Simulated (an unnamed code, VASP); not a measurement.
**Two plane-wave programs on LaAs**

INCAR

```
ALGO = Normal
EDIFF = 1E-6
ENCUT = 520
ISIF = 2
ISMEAR = -1
LASPH = True
LCHARG = True
LELF = True
LREAL = False
LVHAR = True
LWAVE = False
NBANDS = 15
NELM = 60
PREC = Accurate
SIGMA = 0.1
```

File KPOINTS:

```
k-points
0
Gamma
  6 6 6
```

File POSCAR:

```
LaAs
1.0
    0.0609300000      3.0083500000      3.0295100000
    3.0377100000     -0.0333200000      3.1237600000
    3.0708700000      3.1357700000     -0.0664800000
La As
1 1
Direct
    0.4880000000      0.5057300000      0.5221300000
    0.0273348240      0.9832973405      0.9784567915
```

Input for the unnamed code:

```yaml
crystal:
  lattice:
    - [0.06093, 3.00835, 3.02951]
    - [3.03771, -0.03332, 3.12376]
    - [3.07087, 3.13577, -0.06648]
  atoms:
    - { symbol: La, position: [0.488, 0.50573, 0.52213] }
    - { symbol: As, position: [0.027334823992283187, 0.9832973405328268, 0.97845679145134] }
basis:
  ecutwfc: 540.0
  xc_grid: 2
kpoints:
  mp_grid:
    grid: [6, 6, 6]
hamiltonian:
  xc: lda
scf:
  convergence:
    dr2_threshold: 1.0e-09
  occupations:
    method: fermi_dirac
    width: 0.1
output:
  forces: true
  stress: true
```

Alike in both runs: task single point; functional LDA; k mesh 6 × 6 × 6; occupations fermi-dirac, width 0.1 eV; no spin polarisation.

```csv
,VASP,unnamed code
version,VASP 6.6.1,unnamed code
potentials or method,"VASP PAW LDA potentials, release 64 (La, As), cutoff 520 eV","plane waves, PAW"
valence electrons in the cell,16,26
```

```tsv
	VASP	unnamed code	unnamed code less VASP
pressure (GPa)	-1.8	-1.9	-0.09
traceless stress, the component that is largest in VASP (GPa)	4.24	4.21	-0.026
rms of the force components (eV/Å)	0.520	0.515	-0.0052
```

LDA's correlation is that of Perdew and Zunger in VASP and of Perdew and Wang (1992) in the unnamed code. Atom by atom the forces differ by 0.005 eV/Å (rms over components). VASP's potentials hold 16 valence electrons a cell and the unnamed code's 26, so a difference there can come from the potentials and not from the codes. The unnamed code's warnings: stress scf threshold loose.

Spin-orbit coupling is off throughout.
